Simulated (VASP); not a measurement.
A run of VASP 6.6.1 is set up as follows.

INCAR

```
SYSTEM = HgTe
ALGO = Normal
EDIFF = 1E-7
EDIFFG = -0.001
ENCUT = 500
GGA = CA
GGA_COMPAT = .False.
IBRION = 2
ISIF = 3
ISMEAR = -1
LASPH = .True.
LCHARG = .False.
LREAL = .False.
LWAVE = .False.
NELM = 120
NELMIN = 4
NSW = 80
PREC = Accurate
PSTRESS = 90.0
SIGMA = 0.15
```

Contents of KPOINTS:

```
k-points
0
Gamma
  12 12 12
  0 0 0
```

POSCAR

```
HgTe
1.0
    0.0000000000      3.2177784144      3.2177784144
    3.2177784144      0.0000000000      3.2177784144
    3.2177784144      3.2177784144      0.0000000000
Hg Te
1 1
Direct
    0.0000000000      0.0000000000      0.0000000000
    0.7500000000      0.7500000000      0.7500000000
```

Potentials or basis: VASP PAW LDA potentials, release 64 (Hg, Te).

Run with:

```sh
$ cat potpaw_LDA.64/Hg/POTCAR potpaw_LDA.64/Te/POTCAR > POTCAR
$ mpirun -np 1 vasp_std > vasp.out
```

(1) What does it give for the band gap on the k mesh?

(2) What does it give for the relaxed volume?

(3) Estimate the space group after relaxing (to 0.1 Å).

Answers

(1) zero (filled and empty bands touch).

(2) 29.28 Å³/atom.

(3) F-43m (No. 216).

Caveat: the cell is relaxed towards a set pressure, so the run minimises the enthalpy, not the energy; semilocal functionals underestimate gaps, and a narrow one can read as zero; spin-orbit coupling is left out, which moves the levels of the heavy elements.

The LDA cell relaxation behind this (2 atoms in its input) took 4.9 min of wall time on one MPI rank of Intel Xeon 8481C. The host was shared with other jobs.
